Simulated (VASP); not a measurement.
# Sr2PrF3 (P4/mmm) in VASP: single point with PBE

Aim: the single point of Sr2PrF3 with PBE.

Program: VASP 6.6.1. These are calculated values, not measurements. Logs are shortened: lines on timing, memory, paths and dates and some standing lists are left out, and cuts for length are marked.

**1. The cell of the first run**

It takes space group P4/mmm (No. 123, tetragonal). Conventional cell: a = 8.017 Å, b = 8.017 Å, c = 4.580 Å, α = 90.00°, β = 90.00°, γ = 90.00°. Sr (site symmetry mmm) has 2 F at 2.29 Å within 3.0 Å. Pr (site symmetry 4/mmm) has 2 F at 2.29 Å within 3.0 Å. Within 3.0 Å of F (site symmetry 4/mmm) lie 2 Pr at 2.29 Å. F (site symmetry mmm) has 2 Sr at 2.29 Å within 3.0 Å.

**2. Single point, PBE**

File POSCAR:

```
Sr2PrF3
1.0
    8.0173008888      0.0000000000      0.0000000000
    0.0000000000      8.0173008888      0.0000000000
    0.0000000000      0.0000000000      4.5800178788
Sr Pr F
2 1 3
Direct
    0.0000000000      0.5000000000      0.0000000000
    0.5000000000      0.0000000000      0.0000000000
    0.0000000000      0.0000000000      0.0000000000
    0.0000000000      0.0000000000      0.5000000000
    0.0000000000      0.5000000000      0.5000000000
    0.5000000000      0.0000000000      0.5000000000
```

File INCAR.step1:

```
ALGO = Normal
EDIFF = 1E-6
ENCUT = 520
GGA = PE
ISIF = 2
ISMEAR = 0
LASPH = T
LCHARG = T
LMAXMIX = 6
LREAL = F
LWAVE = F
NBANDS = 36
NELM = 80
PREC = Accurate
SIGMA = 0.1
```

File KPOINTS.step1:

```
k-points
0
Gamma
  6 6 8
```

File INCAR.step2:

```
ALGO = Normal
EDIFF = 1E-6
ENCUT = 520
GGA = PE
ICHARG = 11
ISIF = 2
ISMEAR = -5
LASPH = T
LCHARG = F
LMAXMIX = 6
LORBIT = 11
LREAL = F
LWAVE = F
NEDOS = 2001
NELM = 80
PREC = Accurate
SIGMA = 0.1
```

File KPOINTS.step2:

```
k-points
0
Gamma
  9 9 12
```

Potentials or basis: VASP PAW PBE potentials, release 64 (Sr_sv, Pr, F).

The run is started by

```bash
> cat potpaw_PBE.64/Sr_sv/POTCAR potpaw_PBE.64/Pr/POTCAR potpaw_PBE.64/F/POTCAR > POTCAR
> cp INCAR.step1 INCAR
> cp KPOINTS.step1 KPOINTS
> mpirun -np 1 vasp_std > vasp.out
> cp INCAR.step2 INCAR
> cp KPOINTS.step2 KPOINTS
> mpirun -np 1 vasp_std > vasp.out
```

OUTCAR:

```text
EDIFF = 1E-6
   ENCUT = 520
   GGA = PE
   ICHARG = 11
   ISIF = 2
   ISMEAR = -5
   LASPH = T
   LORBIT = 11
   LREAL = F
   NELM = 80
   PREC = Accurate

 ion  position               nearest neighbor table
   1  0.000  0.500  0.000-   5 2.29   5 2.29   3 4.01   3 4.01
   2  0.500  0.000  0.000-   6 2.29   6 2.29   3 4.01   3 4.01
   3  0.000  0.000  0.000-   4 2.29   4 2.29   1 4.01   2 4.01   1 4.01   2 4.01
   4  0.000  0.000  0.500-   3 2.29   3 2.29
   5  0.000  0.500  0.500-   1 2.29   1 2.29
   6  0.500  0.000  0.500-   2 2.29   2 2.29

  LATTYP: Found a simple tetragonal cell.
 ALAT       =     8.0173008888
 C/A-ratio  =     0.5712668069

  Lattice vectors:

 A1 = (   8.0173008888,   0.0000000000,   0.0000000000)
 A2 = (   0.0000000000,   8.0173008888,   0.0000000000)
 A3 = (   0.0000000000,   0.0000000000,   4.5800178788)

Analysis of symmetry for initial positions (statically):
=====================================================================
 Subroutine PRICEL returns:
 Original cell was already a primitive cell.

 Routine SETGRP: Setting up the symmetry group for a
 simple tetragonal supercell.

 Subroutine GETGRP returns: Found 16 space group operations
 (whereof 16 operations were pure point group operations)
 out of a pool of 16 trial point group operations.

The static configuration has the point symmetry D_4h.

Analysis of symmetry for dynamics (positions and initial velocities):
=====================================================================
 Subroutine PRICEL returns:
 Original cell was already a primitive cell.

 Routine SETGRP: Setting up the symmetry group for a
 simple tetragonal supercell.

 Subroutine GETGRP returns: Found 16 space group operations
 (whereof 16 operations were pure point group operations)
 out of a pool of 16 trial point group operations.

The dynamic configuration has the point symmetry D_4h.

 Subroutine INISYM returns: Found 16 space group operations
 (whereof 16 operations are pure point group operations),
 and found     1 'primitive' translations

----------------------------------------------------------------------------------------

                                     Primitive cell

  volume of cell :     294.3903

  direct lattice vectors                    reciprocal lattice vectors
     8.017300889  0.000000000  0.000000000     0.124730257  0.000000000  0.000000000
     0.000000000  8.017300889  0.000000000     0.000000000  0.124730257  0.000000000
     0.000000000  0.000000000  4.580017879     0.000000000  0.000000000  0.218339759

  length of vectors
     8.017300889  8.017300889  4.580017879     0.124730257  0.124730257  0.218339759

  position of ions in fractional coordinates (direct lattice)
     0.000000000  0.500000000  0.000000000
     0.500000000  0.000000000  0.000000000
     0.000000000  0.000000000  0.000000000
     0.000000000  0.000000000  0.500000000
     0.000000000  0.500000000  0.500000000
     0.500000000  0.000000000  0.500000000

  ion indices of the primitive-cell ions
   primitive index   ion index
                 1           1
                 2           2
                 3           3
                 4           4
                 5           5
                 6           6

----------------------------------------------------------------------------------------

 KPOINTS: k-points

Automatic generation of k-mesh.
 Grid dimensions read from file:
 generate k-points for:    9    9   12

 Generating k-lattice:

  Cartesian coordinates                     Fractional coordinates (reciprocal lattice)
     0.013858917  0.000000000  0.000000000     0.111111111  0.000000000  0.000000000
     0.000000000  0.013858917  0.000000000     0.000000000  0.111111111  0.000000000
     0.000000000  0.000000000  0.018194980     0.000000000  0.000000000  0.083333333

  Length of vectors
     0.013858917  0.013858917  0.018194980

  Shift w.r.t. Gamma in fractional coordinates (k-lattice)
     0.000000000  0.000000000  0.000000000

 TETIRR: Found   1446 inequivalent tetrahedra from     5832

 Subroutine IBZKPT returns following result:
 ===========================================

 Found    105 irreducible k-points:

 Following reciprocal coordinates:
            Coordinates               Weight
  0.000000  0.000000  0.000000      1.000000
  0.111111  0.000000  0.000000      4.000000
  0.222222  0.000000  0.000000      4.000000
  0.333333  0.000000  0.000000      4.000000
  0.444444  0.000000  0.000000      4.000000
  0.111111  0.111111  0.000000      4.000000
[... 16 lines left out ...]
  0.333333  0.111111  0.083333     16.000000
  0.444444  0.111111  0.083333     16.000000
 [... further k-points ...]
   k-points           NKPTS =    105   k-points in BZ     NKDIM =    105   number of bands    NBANDS=     32
   number of dos      NEDOS =   2001   number of ions     NIONS =      6
   total plane-waves  NPLWV = 129600
   dimension x,y,z NGX =    60 NGY =   60 NGZ =   36
   dimension x,y,z NGXF=   120 NGYF=  120 NGZF=   72
   ions per type =               2   1   3
   NGX,Y,Z   is equivalent  to a cutoff of  12.44, 12.44, 13.07 a.u.
   NGXF,Y,Z  is equivalent  to a cutoff of  24.88, 24.88, 26.13 a.u.
 SYSTEM =  unknown system
   PREC   = accura    normal or accurate (medium, high low for compatibility)
   ISTART =      0    job   : 0-new  1-cont  2-samecut
   ICHARG =     11    charge: 1-file 2-atom 10-const
   ISPIN  =      1    spin polarized calculation?
   LNONCOLLINEAR =      F non collinear calculations
   LSORBIT =      F    spin-orbit coupling
   LASPH  =      T    aspherical Exc in radial PAW
   ENCUT  =  520.0 eV  38.22 Ry    6.18 a.u.  14.91 14.91  8.52*2*pi/ulx,y,z
   NELM   =     80;   NELMIN=  2; NELMDL=  0     # of ELM steps
   EDIFF  = 0.1E-05   stopping-criterion for ELM
   LREAL  =      F    real-space projection
   EDIFFG = 0.1E-04   stopping-criterion for IOM
   NSW    =      0    number of steps for IOM
   IBRION =     -1    ionic relax: 0-MD 1-quasi-New 2-CG
   NFREE  =      0    steps in history (QN), initial steepest desc. (CG)
   ISIF   =      2    stress and relaxation
   ISYM   =      2    0-nonsym 1-usesym 2-fastsym
   POTIM  = 0.5000    time-step for ionic-motion
   TEBEG  =    0.0;   TEEND  =   0.0 temperature during run
   PSTRESS=    0.0 pullay stress
   NELECT =      54.0000    total number of electrons
   NUPDOWN=      -1.0000    fix difference up-down
   EMIN   =  10.00;   EMAX   =-10.00  energy-range for DOS
   EFERMI =   0.00;   METHOD = LEGACY
   ISMEAR =    -5;   SIGMA  =   0.10  broadening in eV -4-tet -1-fermi 0-gaus
   EFERMI_NEDOS =   21; number of points for ismear=-14 and -15
   IALGO  =     38    algorithm
   IMIX   =      4    mixing-type and parameters
     AMIX     =   0.40;   BMIX     =  1.00
     AMIX_MAG =   1.60;   BMIX_MAG =  1.00
  volume/ion in A,a.u.               =      49.07       331.11
  Fermi-wavevector in a.u.,A,eV,Ry     =   0.930176  1.757777 11.772121  0.865226
  Thomas-Fermi vector in A             =   2.056536
   LORBIT       =     11    0 simple, 1 ext, 2 COOP (PROOUT), +10 PAW based schemes
   GGA     = PE    functional components
   LHFCALC =     F    Hartree Fock is set to
   AEXX    =    0.0000 exact exchange contribution
   IVDW    =     0    specifies the selected vdW correction
   LEPSILON=     F    determine dielectric tensor
   LRPA    =     F    only Hartree local field effects (RPA)
 non-spin polarized calculation
 Fermi weights with tetrahedron method with Bloechl corrections
  energy-cutoff  :      520.00
  volume of cell :      294.39
 maximum number of plane-waves:      7959
 NGX is ok and might be reduce to    60

 number of electron      53.9999976 magnetization

 Free energy of the ion-electron system (eV)
  ---------------------------------------------------
  ext. energy  EPLUGINS =         0.00000000
  ---------------------------------------------------
  free energy    TOTEN  =       -26.67077128 eV

  energy without entropy =      -26.67077128  energy(sigma->0) =      -26.67077128

 E-fermi :   0.6524     XC(G=0):  -5.8939

 val. band max:        0.6518423271   @ k =   0.3333   0.0000   0.2500
 cond. band min:       0.6519063960   @ k =   0.4444   0.4444   0.0000
 fundamental gap:      0.0000640688
 Fermi energy:         0.6523541702

 k-point     1 :       0.0000    0.0000    0.0000
  band No.  band energies     occupation
      1     -36.0255      2.00000
      2     -35.7284      2.00000
      3     -35.7281      2.00000
      4     -24.8337      2.00000
      5     -23.4550      2.00000
      6     -23.4547      2.00000
[... 24 lines left out ...]
     31       0.7131      0.00000
     32       0.7353      0.00000

 k-point     2 :       0.1111    0.0000    0.0000
  band No.  band energies     occupation
      1     -36.0255      2.00000
      2     -35.7284      2.00000
      3     -35.7282      2.00000
      4     -24.8337      2.00000
      5     -23.4549      2.00000
      6     -23.4547      2.00000
[... 24 lines left out ...]
     31       0.7129      0.00000
     32       0.7355      0.00000
[... 733 lines left out ...]
     31       0.7140      0.00000
     32       0.7223      0.00000

 k-point    24 :       0.4444    0.1111    0.0833
  band No.  band energies     occupation
      1     -36.0236      2.00000
      2     -35.7275      2.00000
      3     -35.7274      2.00000
      4     -24.8668      2.00000
      5     -23.4794      2.00000
      6     -23.4793      2.00000
[... 24 lines left out ...]
     31       0.7138      0.00000
     32       0.7274      0.00000

 [... further k-points ...]

------------------------ aborting loop because EDIFF is reached ----------------------------------------

  FORCE on cell =-STRESS in cart. coord.  units (eV):
  Direction    XX          YY          ZZ          XY          YZ          ZX
  --------------------------------------------------------------------------------------
  -------------------------------------------------------------------------------------
  Total      -10.1555302    -10.1555302    -13.7076817      0.0000000      0.0000000      0.0000000
  in kB      -55.2700232    -55.2700232    -74.6021001      0.0000000      0.0000000      0.0000000
  external PRESSURE =     -61.7140488 kB  Pullay stress =       0.0000000 kB

 VOLUME and BASIS-vectors are now :
 -----------------------------------------------------------------------------
  energy-cutoff  :      520.00
  volume of cell :      294.39
      direct lattice vectors                 reciprocal lattice vectors
     8.017300889  0.000000000  0.000000000     0.124730257  0.000000000  0.000000000
     0.000000000  8.017300889  0.000000000     0.000000000  0.124730257  0.000000000
     0.000000000  0.000000000  4.580017879     0.000000000  0.000000000  0.218339759

 POSITION                                       TOTAL-FORCE (eV/Angst)
 -----------------------------------------------------------------------------------
      0.00000      4.00865      0.00000         0.000000      0.000000      0.000000
      4.00865      0.00000      0.00000         0.000000      0.000000      0.000000
      0.00000      0.00000      0.00000         0.000000      0.000000      0.000000
      0.00000      0.00000      2.29001         0.000000      0.000000      0.000000
      0.00000      4.00865      2.29001         0.000000      0.000000      0.000000
      4.00865      0.00000      2.29001         0.000000      0.000000      0.000000
 -----------------------------------------------------------------------------------
    total drift:                                0.000000      0.000000     -0.000000

  FREE ENERGIE OF THE ION-ELECTRON SYSTEM (eV)
  ---------------------------------------------------
  free  energy   TOTEN  =       -26.6707712822 eV

  energy  without entropy=      -26.6707712822  energy(sigma->0) =      -26.67077128

 total charge

# of ion       s       p       d       f       tot
--------------------------------------------------
    1        2.042   5.742   0.189   0.000   7.973
    2        2.042   5.742   0.189   0.000   7.973
    3        1.991   5.343   0.370   2.099   9.803
    4        1.742   4.346   0.000   0.000   6.088
    5        1.739   4.358   0.000   0.000   6.096
    6        1.739   4.358   0.000   0.000   6.096
--------------------------------------------------
tot         11.294  29.889   0.747   2.099  44.029
```

It took 1.9 h on 1 thread of Intel Xeon 8259CL, shared host; peak memory 1.1 GiB.

What came out:

```yaml
Valence_electrons_inside_the_program's_atomic_spheres: Sr 7.97; Pr 9.80; F 6.09, 6.10 (each value once)
```

Caveat: spin-orbit coupling is left out, which moves the levels of the heavy elements; the run has no spin polarisation; semilocal functionals describe open f shells poorly, which spoils levels, moments and volumes. Spin polarisation is off, so any magnetic state and its effect on volume and gap are missing.
